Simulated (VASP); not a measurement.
Here is a VASP 6.6.1 calculation.

POSCAR

```
Ge
1.0
    0.0000000000      2.7517673067      2.7517673067
    2.7517673067      0.0000000000      2.7517673067
    2.7517673067      2.7517673067      0.0000000000
Ge
2
Direct
    0.0000000000      0.0000000000      0.0000000000
    0.2500000000      0.2500000000      0.2500000000
```

The input INCAR.step1:

```
PREC     = Accurate       # precision mode
ENCUT    = 520            # plane-wave cutoff, eV
EDIFF    = 1E-5           # SCF threshold, eV
ISMEAR   = 0              # smearing method
SIGMA    = 0.01           # smearing width, eV
LREAL    = F              # projectors in reciprocal space
LASPH    = T              # aspherical terms in the spheres
NELM     = 100            # most SCF steps
ALGO     = Normal         # electronic algorithm
ISIF     = 2              # what is computed and relaxed
LWAVE    = T              # write WAVECAR
LCHARG   = F              # write CHGCAR
NBANDS   = 21             # bands
GGA      = PE             # functional
KPAR     = 4
```

Contents of INCAR.step2:

```
PREC     = Accurate       # precision mode
ENCUT    = 520            # plane-wave cutoff, eV
EDIFF    = 1E-7           # SCF threshold, eV
ISMEAR   = 0              # smearing method
SIGMA    = 0.01           # smearing width, eV
LREAL    = F              # projectors in reciprocal space
LASPH    = T              # aspherical terms in the spheres
NELM     = 100            # most SCF steps
ALGO     = Normal         # electronic algorithm
ISIF     = 2              # what is computed and relaxed
LWAVE    = F              # write WAVECAR
LCHARG   = F              # write CHGCAR
GGA      = PE             # functional
LHFCALC  = T              # exact exchange
HFSCREEN = 0.2079         # screening, 1/A
PRECFOCK = Normal       
NBANDS   = 21             # bands
ISTART   = 1            
KPAR     = 4
```

Contents of KPOINTS:

```
Automatic mesh
0
Gamma
  6 6 6
```

Potentials or basis: VASP PAW PBE potentials, release 64 (Ge_d).

Launch:

```sh
$ cat potpaw_PBE.64/Ge_d/POTCAR > POTCAR
$ cp INCAR.step1 INCAR
$ mpirun -np 4 vasp_std > vasp.out
$ cp INCAR.step2 INCAR
$ mpirun -np 4 vasp_std > vasp.out
```

Task: What does it give for the pressure?

Result: 8.8 GPa.

Task: What does it give for the band gap on the k mesh?

Result: 1.06 eV (least direct gap 1.77 eV).

Caveat: the cell differs from its parent crystal (strain -3.0%); the cell stands under pressure; the PAW data sets were made with another functional, which shifts forces and pressure a little. A k mesh can miss the band edges.

Timing: the HSE06 single point behind this (2 atoms in its input) took 55 min (wall time) on 4 MPI ranks of virtual AMD Turin. The host was shared, so the time is rough.
